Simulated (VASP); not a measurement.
A run of VASP 6.6.1 is set up as follows.

Contents of INCAR:

```
  PREC = Accurate
  ENCUT = 500
  EDIFF = 1E-6
  ISMEAR = 0
  SIGMA = 0.01
  LREAL = False
  LASPH = True
  NELM = 120
  ALGO = Normal
  ISIF = 2
  LWAVE = False
  LCHARG = False
  GGA = PE
  NBANDS = 11
  GGA_COMPAT = False
```

Contents of KPOINTS:

```
regular mesh
0
Gamma
  3 3 3
```

The input POSCAR:

```
AlP
1.0
    0.0000000000      2.5806706200      2.5806706200
    2.5806706200      0.0000000000      2.5806706200
    2.5806706200      2.5806706200      0.0000000000
Al P
1 1
Direct
    0.0000000000      0.0000000000      0.0000000000
    0.2500000000      0.2500000000      0.2500000000
```

Potentials or basis: VASP PAW PBE potentials, release 64 (Al, P).

Command:

```sh
$ cat potpaw_PBE.64/Al/POTCAR potpaw_PBE.64/P/POTCAR > POTCAR
$ mpirun -np 1 vasp_std > vasp.out
```

Task: Predict the pressure.

Result: 26.3 GPa.

Task: Predict the band gap on the k mesh.

Result: 1.96 eV, indirect (least direct gap 4.02 eV).

Caveat: the k points lie up to 0.70 Å⁻¹ apart. Expect the measured gap to be larger: semilocal functionals such as PBE lack the derivative discontinuity.

The PBE single point behind this (2 atoms in its input) took 3.1 s (wall time) on one MPI rank of AMD EPYC 7R43 (Zen 3). The host was shared with other jobs.
